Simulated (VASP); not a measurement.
# Be3Te2O (P6/mmm) in VASP: relaxation of cell and atoms with PBE

Aim: the relaxation of cell and atoms of Be3Te2O with PBE.

Program: VASP 6.6.1. These are calculated values, not measurements. Logs are shortened: lines on timing, memory, paths and dates and some standing lists are left out, and cuts for length are marked.

## (1) The cell of the first run

The structure is hexagonal, space group P6/mmm (No. 191). Conventional cell: a = 5.605 Å, b = 5.605 Å, c = 3.396 Å, α = 90.00°, β = 90.00°, γ = 120.00°. Be (site symmetry mmm) has 4 Te at 2.35 Å and 4 Be at 2.80 Å within 3.1 Å. Within 3.1 Å of Te (site symmetry -6m2) lie 6 Be at 2.35 Å. Within 4.3 Å of O (site symmetry 6/mmm) lie 6 Te at 3.24 Å and 12 Be at 3.28 Å and 2 O at 3.40 Å.

The cell was generated, and may not be a known phase.

## (2) Relaxation of cell and atoms, PBE

File INCAR:

```
  PREC = Accurate
  ENCUT = 600
  EDIFF = 1E-7
  ISMEAR = 0
  SIGMA = 0.15
  LREAL = False
  LASPH = True
  NELM = 120
  ALGO = Normal
  ISIF = 3
  LWAVE = False
  LCHARG = False
  GGA = PE
  IBRION = 2
  NSW = 36
  EDIFFG = -0.08
  GGA_COMPAT = False
  NELMIN = 4
```

File KPOINTS:

```
regular mesh
0
Gamma
  3 3 4
```

File POSCAR:

```
Be3Te2O
1.0
    5.6050122500      0.0000000000      0.0000000000
   -2.8025061200      4.8540830000      0.0000000000
    0.0000000000      0.0000000000      3.3956141300
Be Te O
3 2 1
Direct
    0.5000000000      0.0000000000      0.5000000000
    0.5000000000      0.5000000000      0.5000000000
    0.0000000000      0.5000000000      0.5000000000
    0.3333333300      0.6666666700      0.0000000000
    0.6666666700      0.3333333300      0.0000000000
    0.0000000000      0.0000000000      0.0000000000
```

Potentials or basis: VASP PAW PBE potentials, release 64 (Be, Te, O).

Command:

```sh
> cat potpaw_PBE.64/Be/POTCAR potpaw_PBE.64/Te/POTCAR potpaw_PBE.64/O/POTCAR > POTCAR
> mpirun -np 1 vasp_std > vasp.out
```

OUTCAR:

```text
PREC = Accurate
   ENCUT = 600
   EDIFF = 1E-7
   ISMEAR = 0
   LREAL = False
   LASPH = True
   NELM = 120
   ISIF = 3
   GGA = PE
   IBRION = 2
   NSW = 36
   EDIFFG = -0.08
   NELMIN = 4

 ion  position               nearest neighbor table
   1  0.500  0.000  0.500-   4 2.35   5 2.35   4 2.35   5 2.35
   2  0.500  0.500  0.500-   4 2.35   5 2.35   4 2.35   5 2.35
   3  0.000  0.500  0.500-   4 2.35   5 2.35   4 2.35   5 2.35
   4  0.333  0.667  0.000-   3 2.35   3 2.35   1 2.35   1 2.35   2 2.35   2 2.35   5 3.24   5 3.24
                             5 3.24
   5  0.667  0.333  0.000-   3 2.35   3 2.35   1 2.35   1 2.35   2 2.35   2 2.35   4 3.24   4 3.24
                             4 3.24
   6  0.000  0.000  0.000-

  LATTYP: Found a hexagonal cell.
 ALAT       =     5.6050122500
 C/A-ratio  =     0.6058174324

  Lattice vectors:

 A1 = (   5.6050122500,   0.0000000000,   0.0000000000)
 A2 = (  -2.8025061200,   4.8540830000,   0.0000000000)
 A3 = (   0.0000000000,   0.0000000000,   3.3956141300)

Analysis of symmetry for initial positions (statically):
=====================================================================
 Subroutine PRICEL returns:
 Original cell was already a primitive cell.

 Routine SETGRP: Setting up the symmetry group for a
 hexagonal supercell.

 Subroutine GETGRP returns: Found 24 space group operations
 (whereof 24 operations were pure point group operations)
 out of a pool of 24 trial point group operations.

The static configuration has the point symmetry D_6h.

Analysis of symmetry for dynamics (positions and initial velocities):
=====================================================================
 Subroutine PRICEL returns:
 Original cell was already a primitive cell.

 Routine SETGRP: Setting up the symmetry group for a
 hexagonal supercell.

 Subroutine GETGRP returns: Found 24 space group operations
 (whereof 24 operations were pure point group operations)
 out of a pool of 24 trial point group operations.

The dynamic configuration has the point symmetry D_6h.

 Subroutine INISYM returns: Found 24 space group operations
 (whereof 24 operations are pure point group operations),
 and found     1 'primitive' translations

----------------------------------------------------------------------------------------

                                     Primitive cell

  volume of cell :      92.3851

  direct lattice vectors                    reciprocal lattice vectors
     5.605012250  0.000000000  0.000000000     0.178411742  0.103006067  0.000000000
    -2.802506120  4.854083000  0.000000000     0.000000000  0.206012135  0.000000000
     0.000000000  0.000000000  3.395614130     0.000000000  0.000000000  0.294497538

  length of vectors
     5.605012250  5.605012250  3.395614130     0.206012135  0.206012135  0.294497538

  position of ions in fractional coordinates (direct lattice)
     0.500000000  0.000000000  0.500000000
     0.500000000  0.500000000  0.500000000
     0.000000000  0.500000000  0.500000000
     0.333333330  0.666666670  0.000000000
     0.666666670  0.333333330  0.000000000
     0.000000000  0.000000000  0.000000000

  ion indices of the primitive-cell ions
   primitive index   ion index
                 1           1
                 2           2
                 3           3
                 4           4
                 5           5
                 6           6

----------------------------------------------------------------------------------------

 KPOINTS: regular mesh

Automatic generation of k-mesh.
 Grid dimensions read from file:
 generate k-points for:    3    3    4

 Generating k-lattice:

  Cartesian coordinates                     Fractional coordinates (reciprocal lattice)
     0.059470581  0.034335356  0.000000000     0.333333333  0.000000000  0.000000000
     0.000000000  0.068670712  0.000000000     0.000000000  0.333333333  0.000000000
     0.000000000  0.000000000  0.073624384     0.000000000  0.000000000  0.250000000

  Length of vectors
     0.068670712  0.068670712  0.073624384

  Shift w.r.t. Gamma in fractional coordinates (k-lattice)
     0.000000000  0.000000000  0.000000000

 Subroutine IBZKPT returns following result:
 ===========================================

 Found      9 irreducible k-points:

 Following reciprocal coordinates:
            Coordinates               Weight
  0.000000  0.000000  0.000000      1.000000
  0.333333  0.000000  0.000000      6.000000
  0.333333  0.333333  0.000000      2.000000
  0.000000  0.000000  0.250000      2.000000
  0.333333  0.000000  0.250000     12.000000
  0.333333  0.333333  0.250000      4.000000
  0.000000  0.000000  0.500000      1.000000
  0.333333  0.000000  0.500000      6.000000
  0.333333  0.333333  0.500000      2.000000
   k-points           NKPTS =      9   k-points in BZ     NKDIM =      9   number of bands    NBANDS=     16
   number of dos      NEDOS =    301   number of ions     NIONS =      6
   total plane-waves  NPLWV =  64512
   dimension x,y,z NGX =    48 NGY =   48 NGZ =   28
   dimension x,y,z NGXF=    96 NGYF=   96 NGZF=   56
   ions per type =               3   2   1
   NGX,Y,Z   is equivalent  to a cutoff of  14.24, 14.24, 13.71 a.u.
   NGXF,Y,Z  is equivalent  to a cutoff of  28.47, 28.47, 27.42 a.u.
 SYSTEM =  unknown system
   PREC   = accura    normal or accurate (medium, high low for compatibility)
   ISTART =      0    job   : 0-new  1-cont  2-samecut
   ICHARG =      2    charge: 1-file 2-atom 10-const
   ISPIN  =      1    spin polarized calculation?
   LNONCOLLINEAR =      F non collinear calculations
   LSORBIT =      F    spin-orbit coupling
   LASPH  =      T    aspherical Exc in radial PAW
   ENCUT  =  600.0 eV  44.10 Ry    6.64 a.u.  11.19 11.19  6.78*2*pi/ulx,y,z
   NELM   =    120;   NELMIN=  4; NELMDL= -5     # of ELM steps
   EDIFF  = 0.1E-06   stopping-criterion for ELM
   LREAL  =      F    real-space projection
   EDIFFG = -.8E-01   stopping-criterion for IOM
   NSW    =     36    number of steps for IOM
   IBRION =      2    ionic relax: 0-MD 1-quasi-New 2-CG
   NFREE  =      1    steps in history (QN), initial steepest desc. (CG)
   ISIF   =      3    stress and relaxation
   ISYM   =      2    0-nonsym 1-usesym 2-fastsym
   POTIM  = 0.5000    time-step for ionic-motion
   TEBEG  =    0.0;   TEEND  =   0.0 temperature during run
   PSTRESS=    0.0 pullay stress
   NELECT =      24.0000    total number of electrons
   NUPDOWN=      -1.0000    fix difference up-down
   EMIN   =  10.00;   EMAX   =-10.00  energy-range for DOS
   EFERMI =   0.00;   METHOD = LEGACY
   ISMEAR =     0;   SIGMA  =   0.15  broadening in eV -4-tet -1-fermi 0-gaus
   EFERMI_NEDOS =   21; number of points for ismear=-14 and -15
   IALGO  =     38    algorithm
   IMIX   =      4    mixing-type and parameters
     AMIX     =   0.40;   BMIX     =  1.00
     AMIX_MAG =   1.60;   BMIX_MAG =  1.00
  volume/ion in A,a.u.               =      15.40       103.91
  Fermi-wavevector in a.u.,A,eV,Ry     =   1.044587  1.973983 14.846155  1.091162
  Thomas-Fermi vector in A             =   2.179346
   LORBIT       =      0    0 simple, 1 ext, 2 COOP (PROOUT), +10 PAW based schemes
   GGA     = PE    functional components
   LHFCALC =     F    Hartree Fock is set to
   AEXX    =    0.0000 exact exchange contribution
   IVDW    =     0    specifies the selected vdW correction
   LEPSILON=     F    determine dielectric tensor
   LRPA    =     F    only Hartree local field effects (RPA)
 conjugate gradient relaxation of ions
 non-spin polarized calculation
 Gauss-broadening in eV      SIGMA  =   0.15
  energy-cutoff  :      600.00
  volume of cell :       92.39
 maximum number of plane-waves:      3134
 NGX is ok and might be reduce to    48

--------------------------------------- Ionic step        1  -------------------------------------------

 number of electron      24.0000001 magnetization

 Free energy of the ion-electron system (eV)
  ---------------------------------------------------
  ext. energy  EPLUGINS =         0.00000000
  ---------------------------------------------------
  free energy    TOTEN  =       -15.94517472 eV

  energy without entropy =      -15.88810572  energy(sigma->0) =      -15.91664022

------------------------ aborting loop because EDIFF is reached ----------------------------------------

  FORCE on cell =-STRESS in cart. coord.  units (eV):
  Direction    XX          YY          ZZ          XY          YZ          ZX
  --------------------------------------------------------------------------------------
  -------------------------------------------------------------------------------------
  Total        9.4236505      9.4236505     12.9334974      0.0000000     -0.0000000      0.0000000
  in kB      163.4284482    163.4284484    224.2975178      0.0000002     -0.0000000      0.0000000
  external PRESSURE =     183.7181382 kB  Pullay stress =       0.0000000 kB
[... 105 lines left out ...]
  energy  without entropy=      -16.8599851052  energy(sigma->0) =      -16.89934936

--------------------------------------- Ionic step        4  -------------------------------------------

 number of electron      24.0000008 magnetization

 E-fermi :   4.6476     XC(G=0):  -9.0797

 val. band max:        4.6235743494   @ k =   0.3333   0.3333   0.5000
 cond. band min:       4.6663832485   @ k =   0.3333   0.0000   0.0000
 fundamental gap:      0.0428088992
 Fermi energy:         4.6476184993

 k-point     1 :       0.0000    0.0000    0.0000
  band No.  band energies     occupation
      1     -10.4011      2.00000
      2      -9.0213      2.00000
      3      -7.4821      2.00000
      4      -1.4212      2.00000
      5      -1.4212      2.00000
      6       0.9373      2.00000
[... 8 lines left out ...]
     15       7.3536      0.00000
     16       7.3536      0.00000
[... 267 lines left out ...]
  energy  without entropy=      -17.0524200491  energy(sigma->0) =      -17.08265649

--------------------------------------- Ionic step        7  -------------------------------------------

 number of electron      23.9999997 magnetization

 Free energy of the ion-electron system (eV)
  ---------------------------------------------------
  ext. energy  EPLUGINS =         0.00000000
  ---------------------------------------------------
  free energy    TOTEN  =       -17.11796628 eV

  energy without entropy =      -17.05589273  energy(sigma->0) =      -17.08692950

 E-fermi :   4.1317     XC(G=0):  -8.8568

 val. band max:        4.1285539762   @ k =   0.0000   0.0000   0.2500
 cond. band min:       4.1402200679   @ k =   0.3333   0.3333   0.5000
 fundamental gap:      0.0116660917
 Fermi energy:         4.1316914920

 k-point     1 :       0.0000    0.0000    0.0000
  band No.  band energies     occupation
      1     -10.8411      2.00000
      2      -9.2917      2.00000
      3      -7.9755      2.00000
      4      -1.8071      2.00000
      5      -1.8071      2.00000
      6       0.4885      2.00000
[... 8 lines left out ...]
     15       7.1963      0.00000
     16       7.1963      0.00000
[... 183 lines left out ...]
  FREE ENERGIE OF THE ION-ELECTRON SYSTEM (eV)
  ---------------------------------------------------
  free  energy   TOTEN  =       -17.1179662764 eV

  energy  without entropy=      -17.0558927321  energy(sigma->0) =      -17.08692950

 reached required accuracy - stopping structural energy minimisation
```

It took 2.5 min on 1 thread of Intel Xeon 8481C, shared host; peak memory 0.26 GiB.

What came out:

- Free energy: -17.1180 eV
- Relaxed volume: 20.08 Å³/atom
- Relaxed cell: a = 6.266 Å, b = 6.266 Å, c = 3.543 Å, α = 90.00°, β = 90.00°, γ = 120.00°
- Space group after relaxing (to 0.1 Å): P6/mmm (No. 191)
- Energy gained by relaxing: 195.5 meV/atom
- Ionic steps: 7
- Pressure after relaxing: -0.2 GPa
- Band gap on the k mesh: zero (bands 12 and 13 overlap by 0.35 eV)

Step by step:
```csv
step,energy change (eV),largest force (eV/Å),pressure (GPa),volume (Å³)
1,0.0000,0.0000,18.37,92.39
2,-0.9454,0.0000,-2.01,118.03
3,-0.9935,0.0000,0.65,112.25
4,-1.1127,0.0000,0.64,114.74
5,-1.1667,0.0000,0.90,118.09
6,-1.1677,0.0000,0.89,117.76
7,-1.1728,0.0000,-0.24,120.48
```

Final structure:
```yaml
crystal:
  lattice:
    - [6.26600, 0.00000, 0.00000]
    - [-3.13300, 5.42651, 0.00000]
    - [0.00000, 0.00000, 3.54325]
  atoms:
    - { symbol: Be, position: [0.50000, 0.00000, 0.50000] }
    - { symbol: Be, position: [0.50000, 0.50000, 0.50000] }
    - { symbol: Be, position: [0.00000, 0.50000, 0.50000] }
    - { symbol: Te, position: [0.33333, 0.66667, 0.00000] }
    - { symbol: Te, position: [0.66667, 0.33333, 0.00000] }
    - { symbol: O, position: [0.00000, 0.00000, 0.00000] }
```

Caveat: the k points lie up to 0.44 Å⁻¹ apart in the final cell; the volume moved by over 15 % at a fixed basis, so the end points are rough; semilocal functionals underestimate gaps, and a narrow one can read as zero; spin-orbit coupling is left out, which moves the levels of the heavy elements.
